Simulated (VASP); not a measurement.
Here is a VASP 6.6.1 calculation.

The input INCAR:

```
ALGO = Normal
EDIFF = 1E-6
ENCUT = 520
GGA = CA
GGA_COMPAT = False
ISIF = 2
ISMEAR = -1
ISPIN = 2
LASPH = True
LCHARG = False
LORBIT = 11
LREAL = Auto
LWAVE = False
MAGMOM = 0 -0.01 0 -0.01 0 -0.01 -0.01 -0.11 -0.01 0 0 0 -0.01 0 0 0.01 0.02 0.23 0.01 0.02 0.09 0.23 0.02 0.02 0.02 0.02 0.01 0.01 0.02 0.02 -0.03
NBANDS = 88
NELECT = 127.0
NELM = 200
NUPDOWN = 1.0
PREC = Accurate
SIGMA = 0.01
```

File KPOINTS:

```
Automatic mesh
0
Gamma
  1 1 1
  0.25 0.25 0.25
```

POSCAR

```
C30O
1.0
   -3.5716218665      3.5716218665      3.5716218665
    3.5716218665     -3.5716218665      3.5716218665
    3.5716218665      3.5716218665     -3.5716218665
C O
30 1
Direct
    0.0016448053      0.0023858095      0.0021131762
   -0.0015392241      0.2494360275      0.7466638555
   -0.0017483578      0.4968221984      0.4937499498
   -0.0029886410      0.7455905788      0.2482994406
    0.2491347731     -0.0012431596      0.7465605821
    0.2458194061      0.2540461282      0.4919284732
    0.2478265436      0.7455972628     -0.0025404368
    0.4977336527      0.0377088892      0.4981917507
    0.4914543232      0.2540587401      0.2462865889
    0.4932893111      0.4968173227     -0.0012766839
    0.5083688700      0.7462099113      0.7551575007
    0.7461064177     -0.0012340319      0.2496146144
    0.7462105241      0.2494411914     -0.0010616301
    0.7514623654      0.5011596321      0.7519248875
    0.7546628977      0.7462054607      0.5088274704
    0.0001807529     -0.0001113713      0.7500602527
   -0.0036806537      0.2473845295      0.4940043981
   -0.0231862049      0.4960292135      0.2442818537
   -0.0023807541      0.7475579712     -0.0019111050
    0.2522599788     -0.0024177864      0.4971077803
    0.2458629330      0.2340797683      0.2463373291
    0.2438085678      0.4960226340     -0.0227456677
    0.2503447747      0.7492399113      0.7430350176
    0.4966474382     -0.0024122063      0.2527204013
    0.4935355346      0.2473869213     -0.0032098043
    0.5001670400      0.4969454428      0.7515477536
    0.7495954819     -0.0001134026      0.0006535322
    0.7461553519      0.2492374521      0.7466145352
    0.7510737359      0.4969563215      0.5006231668
    0.7425377687      0.7492332627      0.2508336836
    0.5206379014      0.7199988898      0.5211360371
```

Potentials or basis: VASP PAW LDA potentials, release 64 (C, O).

The run is started by

```console
$ cat potpaw_LDA.64/C/POTCAR potpaw_LDA.64/O/POTCAR > POTCAR
$ mpirun -np 1 vasp_std > vasp.out
```

Problem. Predict the largest force.

Solution. 0.504 eV/Å.

Forces in eV/Å, atoms in the order of the input:
```
C    0.049 -0.044  0.050
C    0.038  0.047  0.047
C   -0.008  0.009  0.023
C   -0.031 -0.016 -0.027
C    0.034 -0.006 -0.006
C    0.011 -0.231  0.275
C   -0.025 -0.011 -0.034
C    0.034 -0.066  0.038
C    0.267 -0.227  0.013
C    0.024  0.005 -0.010
C   -0.084 -0.122  0.046
C   -0.007 -0.004  0.033
C    0.046  0.046  0.039
C    0.021  0.000  0.020
C    0.049 -0.124 -0.084
C   -0.007  0.003  0.006
C   -0.036  0.005 -0.003
C    0.136 -0.166 -0.159
C   -0.001  0.005  0.002
C   -0.350  0.311  0.182
C   -0.076  0.195 -0.073
C   -0.155 -0.163  0.135
C    0.007 -0.036  0.000
C    0.185  0.312 -0.351
C   -0.003  0.004 -0.037
C   -0.010  0.032 -0.030
C    0.011  0.003 -0.010
C   -0.080 -0.139 -0.082
C   -0.028  0.032 -0.014
C   -0.003 -0.038  0.015
O   -0.005  0.385 -0.004
```

Caveat: the k points lie up to 1.24 Å⁻¹ apart, too coarse for converged energies, forces and pressures; the cell carries a net charge on a neutralising background, which shifts energy and pressure; the total moment is fixed, so each spin has its own Fermi level and the state may be an excited one.

Time and hardware: the LDA single point behind this (31 atoms in its input) took 62 s (wall time) on one MPI rank of Intel Xeon (Emerald Rapids). The host was shared with other jobs.
